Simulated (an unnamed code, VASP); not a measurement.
**MgCdS4: VASP beside the unnamed code**

```xyz
6
Lattice="5.5740 0.0000 0.0000 -2.7870 4.8272 0.0000 0.0000 0.0000 5.4024" Properties=species:S:1:pos:R:3 pbc="T T T"
Mg    0.0000    0.0000    0.0000
Cd    0.0000    0.0000    2.7012
S     0.0000    3.2182    3.6815
S     0.0000    3.2182    1.7209
S     2.7870    1.6091    1.7209
S     2.7870    1.6091    3.6815
```

Alike in both runs: functional PBE; k mesh 12 × 12 × 8; occupations gaussian, width 0.1 eV; no spin polarisation.

The unnamed code relaxed the structure, and its values are those at the end. VASP's run is a single point on that final structure, the one shown.

|  | VASP | unnamed code |
| --- | --- | --- |
| version | VASP 6.6.1 | unnamed code |
| potentials or method | VASP PAW PBE potentials, release 64 (Mg, Cd, S) | scalar-relativistic, plane waves, PAW |
| plane-wave cutoff (eV) | 520 | 420 |
| valence electrons in the cell | 38 | 54 |

|  | VASP | unnamed code | unnamed code less VASP |
| --- | --- | --- | --- |
| gap on the k mesh at the Fermi level (eV) | none | none | - |
| pressure (GPa) | -0.3 | 0.0 | +0.30 |
| rms of the force components (eV/Å) | 0.090 | 0.001 | -0.0892 |

A gap of «none» marks a metal or a gap that the smearing closes. VASP's potentials hold 38 valence electrons a cell and the unnamed code's 54, so a difference there can come from the potentials and not from the codes.

Cost of the runs:

- unnamed code: 209 s of wall time on 1 thread of an Intel Xeon at 2.5 GHz (Skylake/Cascade Lake), started by `dft run input.yaml --threads 1 --pin off --max-ram 2560MiB --backend cpu --events-out ev --progress --plain --runs-dir out`.

Each run was timed once on a shared host, so it is rough. The unnamed code's time covers its whole relaxation, of 4 steps. The unnamed code was a development build.
